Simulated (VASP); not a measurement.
# CuO: single point with PBE

The system is CuO.

```
Cu O
1.0
     2.34185   -1.71130    0.00000
     2.34185    1.71130    0.00000
    -0.85003    0.00000    5.05787
Cu O
2 2
Direct
  0.00000 0.50000 0.00000
  0.50000 0.00000 0.50000
  0.58160 0.41840 0.25000
  0.41840 0.58160 0.75000
```

```
Program             : VASP 6.6.1
Task                : single point
Functional          : PBE
Potentials or basis : VASP PAW PBE potentials, release 64 (Cu_sv_GW, O)
Cutoff              : 820 eV
k mesh              : 6 × 6 × 4
Occupations         : gaussian, width 0.1 eV
Spin                : no spin polarisation
```

The pressure is 4.9 GPa. The largest force is 0.281 eV/Å and the band gap on the k mesh is zero (bands 25 and 26 overlap by 0.65 eV).

Forces on the atoms (eV/Å):
```
Cu   0.000  0.000  0.000
Cu   0.000  0.000  0.000
O    0.000  0.281  0.000
O    0.000 -0.281  0.000
```

Stress tensor (GPa, compression positive):
```
 4.61  0.00 -1.11
 0.00  6.03  0.00
-1.11  0.00  3.95
```

Levels at points of the mesh, in eV from the Fermi level:
| k point | band 21 | band 22 | band 23 | band 24 | band 25 | band 26 | band 27 | band 28 | band 29 | band 30 |
| --- | --- | --- | --- | --- | --- | --- | --- | --- | --- | --- |
| (0.00, 0.00, 0.00) | -2.39 | -2.22 | -2.16 | -1.66 | 0.21 | 0.94 | 1.68 | 5.98 | 8.12 | 13.32 |
| (0.50, 0.00, 0.00) | -2.05 | -1.61 | -1.52 | -1.42 | 0.01 | 0.26 | 4.81 | 6.26 | 6.91 | 11.07 |
| (0.50, 0.50, 0.00) | -2.14 | -2.13 | -1.65 | -1.22 | -0.67 | 1.07 | 3.29 | 7.05 | 8.46 | 9.98 |
| (0.00, 0.00, 0.50) | -2.22 | -2.22 | -1.53 | -1.53 | 0.24 | 0.24 | 3.90 | 3.90 | 11.65 | 11.65 |
| (0.50, 0.00, 0.50) | -2.21 | -2.15 | -1.73 | -1.61 | -0.09 | 0.75 | 5.07 | 6.50 | 8.01 | 8.53 |
| (0.50, 0.50, 0.50) | -1.66 | -1.66 | -1.31 | -1.31 | -0.41 | -0.41 | 5.17 | 5.17 | 8.97 | 8.97 |

Run time: 5.7 min on 1 thread of AMD EPYC 7R43 64-Core Processor (Zen 3) (shared host), peak memory 0.22 GiB.

Caveat: the k points lie up to 0.38 Å⁻¹ apart, too coarse for converged energies and pressures of a metal; semilocal functionals often make such compounds metallic where correlation or magnetic order opens a gap, which also shifts bond lengths. With open d or f shells a metallic result of PBE can be an artefact of self-interaction; +U or a hybrid may open a gap.
